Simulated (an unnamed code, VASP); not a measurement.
CuSbSe4 in VASP and in the unnamed code

Contents of INCAR:

```
SYSTEM = CuSbSe4
PREC = Accurate ; ENCUT = 600
EDIFF = 1E-6 ; ISMEAR = 0
SIGMA = 0.15 ; LREAL = .False.
LASPH = .True. ; NELM = 150
ALGO = Normal ; ISIF = 3
LWAVE = .False. ; LCHARG = .False.
ISPIN = 2 ; MAGMOM = 1 0 0 0 0 0
LORBIT = 11 ; LMAXMIX = 4
GGA = PE ; IBRION = 2
NSW = 36 ; EDIFFG = -0.08
```

KPOINTS

```
regular mesh
0
Gamma
  3 3 3
  0 0 0
```

The input POSCAR:

```
CuSbSe4
1.0
    2.7031299200      1.5606527800      6.1079548200
   -2.7031299200      1.5606527800      6.1079548200
    0.0000000000     -3.1213055700      6.1079548200
Cu Sb Se
1 1 4
Direct
    0.5000000000      0.5000000000      0.5000000000
    0.0000000000      0.0000000000      0.0000000000
    0.3575476700      0.3575476700      0.3575476700
    0.6424523300      0.6424523300      0.6424523300
    0.7666396000      0.7666396000      0.7666396000
    0.2333604000      0.2333604000      0.2333604000
```

Input for the unnamed code:

```yaml
crystal:
  lattice:
    - [2.70312992, 1.56065278, 6.10795482]
    - [-2.70312992, 1.56065278, 6.10795482]
    - [0.0, -3.12130557, 6.10795482]
  atoms:
    - { symbol: Cu, position: [0.5, 0.5, 0.5], spin: 1.0 }
    - { symbol: Sb, position: [0.0, 0.0, 0.0] }
    - { symbol: Se, position: [0.35754767, 0.35754767, 0.35754767] }
    - { symbol: Se, position: [0.64245233, 0.64245233, 0.64245233] }
    - { symbol: Se, position: [0.7666396, 0.7666396, 0.7666396] }
    - { symbol: Se, position: [0.2333604, 0.2333604, 0.2333604] }
basis:
  ecutwfc: 420
kpoints:
  mp_grid: { grid: [3, 3, 3] }
hamiltonian:
  xc: pbe
scf:
  occupations: { method: gaussian, width: 0.15 }
  lower_state_search: "off"
output:
  forces: true
  stress: true
  eigenvalues: true
  populations: true
magnetization:
  spin_polarized: true
relax:
  adjacent_minimum: "off"
  f_tol: 0.08
  max_steps: 16
  cell: { stress_tol: 0.8 }
```

Alike in both runs: task relaxation of cell and atoms; functional PBE; k mesh 3 × 3 × 3; occupations gaussian, width 0.15 eV; collinear spin.

|  | VASP | unnamed code |
| --- | --- | --- |
| version | VASP 6.6.1 | unnamed code |
| potentials or method | VASP PAW PBE potentials, release 64 (Cu, Sb, Se) | scalar-relativistic, plane waves, PAW |
| plane-wave cutoff (eV) | 600 | 420 |
| valence electrons in the cell | 40 | 98 |

The unnamed code gave:

| Quantity | Value |
| --- | --- |
| gap on the k mesh at the Fermi level, each at its own relaxed structure (eV) | none |
| net moment per atom (μB) | 0.00 |
| relaxed volume (Å³/atom) | 22.54 |
| relaxed length of the cell vector where the two differ most in proportion (Å) | 6.954 |

Q: Estimate VASP's values.

A: gap on the k mesh at the Fermi level, each at its own relaxed structure (eV): none; net moment per atom (μB): 0.00; relaxed volume (Å³/atom): 22.90; relaxed length of the cell vector where the two differ most in proportion (Å): 7.428.

A gap of «none» marks a metal or a gap that the smearing closes. One of these differences is far larger than is usual between the two programs; its cause wasn't traced. VASP's potentials hold 40 valence electrons a cell and the unnamed code's 98, so a difference there can come from the potentials and not from the codes. The unnamed code's warnings: filled band counts differ across k points, seeded moment not kept.

The k mesh is coarse, so the values compare programs but aren't converged. Neither program's run includes spin-orbit coupling.

Run times:

- unnamed code: 148 s of wall time on 1 thread of an Arm Neoverse V1, started by `dft run input.yaml --threads 1 --pin off --max-ram 2560MiB --backend cpu --events-out ev --progress --plain --runs-dir out`.

Each time is that of a single run on a shared host, so it is rough. The unnamed code's time covers its whole relaxation, of 15 steps. The unnamed code was a development build.
